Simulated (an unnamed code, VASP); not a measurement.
## W in VASP and in the unnamed code

Contents of INCAR:

```
PREC     = Accurate       # precision mode
ENCUT    = 500            # plane-wave cutoff, eV
EDIFF    = 1E-7           # SCF threshold, eV
ISMEAR   = -1             # smearing method
SIGMA    = 0.15           # smearing width, eV
LREAL    = F              # projectors in reciprocal space
LASPH    = T              # aspherical terms in the spheres
NELM     = 120            # most SCF steps
ALGO     = Normal         # electronic algorithm
ISIF     = 3              # what is computed and relaxed
LWAVE    = F              # write WAVECAR
LCHARG   = F              # write CHGCAR
GGA      = CA             # functional
IBRION   = 2              # ionic algorithm
NSW      = 80             # ionic steps
EDIFFG   = -0.001         # ionic threshold
GGA_COMPAT= F            
NELMIN   = 4
```

File KPOINTS:

```
regular mesh
0
Gamma
  6 6 6
```

The input POSCAR:

```
W
1.0
    5.0031993961      0.0000000000      0.0000000000
    0.0000000000      5.0031993961      0.0000000000
    0.0000000000      0.0000000000      5.0031993961
W
8
Direct
    0.2500000000      0.0000000000      0.5000000000
    0.7500000000      0.0000000000      0.5000000000
    0.0000000000      0.5000000000      0.2500000000
    0.0000000000      0.5000000000      0.7500000000
    0.5000000000      0.7500000000      0.0000000000
    0.5000000000      0.2500000000      0.0000000000
    0.0000000000      0.0000000000      0.0000000000
    0.5000000000      0.5000000000      0.5000000000
```

Input for the unnamed code:

```yaml
crystal:
  lattice:
    - [5.0031993961, 0.0, 0.0]
    - [0.0, 5.0031993961, 0.0]
    - [0.0, 0.0, 5.0031993961]
  atoms:
    - { symbol: W, position: [0.25, 0.0, 0.5] }
    - { symbol: W, position: [0.75, 0.0, 0.5] }
    - { symbol: W, position: [0.0, 0.5, 0.25] }
    - { symbol: W, position: [0.0, 0.5, 0.75] }
    - { symbol: W, position: [0.5, 0.75, 0.0] }
    - { symbol: W, position: [0.5, 0.25, 0.0] }
    - { symbol: W, position: [0.0, 0.0, 0.0] }
    - { symbol: W, position: [0.5, 0.5, 0.5] }
basis:
  ecutwfc: 420
kpoints:
  mp_grid: { grid: [6, 6, 6] }
hamiltonian:
  xc: lda
  pseudopotentials: { kind: paw, paw: { folder: soft_1 } }
scf:
  occupations: { method: fermi_dirac, width: 0.15 }
output:
  forces: true
  stress: true
  eigenvalues: true
  write_density: true
  write_potential: true
  elf: true
  volumetric_format: npy
relax:
  adjacent_minimum: "off"
  f_tol: 0.001
  max_steps: 60
  cell: { stress_tol: 0.01 }
```

Alike in both runs: task relaxation of cell and atoms; functional LDA; k mesh 6 × 6 × 6; occupations fermi-dirac, width 0.15 eV; no spin polarisation.

```csv
,VASP,unnamed code
version,VASP 6.6.1,unnamed code
potentials or method,"VASP PAW LDA potentials, release 64 (W_sv)","scalar-relativistic, plane waves, PAW"
plane-wave cutoff (eV),500,420
valence electrons in the cell,112,112
```

The unnamed code gave:

| Item | Value |
| --- | --- |
| gap on the k mesh at the Fermi level, each at its own relaxed structure (eV) | none |
| relaxed volume (Å³/atom) | 15.66 |
| relaxed length of the cell vector where the two differ most in proportion (Å) | 5.004 |

Q: What did VASP give for the same quantities?

A: gap on the k mesh at the Fermi level, each at its own relaxed structure (eV): none; relaxed volume (Å³/atom): 15.75; relaxed length of the cell vector where the two differ most in proportion (Å): 5.013.

The unnamed code warns that its potentials were made for another functional, while VASP's fit it. LDA's correlation is that of Perdew and Zunger in VASP and of Perdew and Wang (1992) in the unnamed code. A gap of «none» marks a metal or a gap that the smearing closes.

Spin-orbit coupling is off throughout.

How long it took:

- unnamed code: 21 s of wall time on 2 threads of an Intel Xeon at 2.3 GHz, started by `dft run input.yaml --threads 2 --pin off --max-ram 6144MiB --backend cpu --events-out ev --progress --plain --runs-dir out`.

Each run was timed once on a host shared with other jobs, which can slow it. The unnamed code's time covers its whole relaxation, of 4 steps. The unnamed code was a development build.
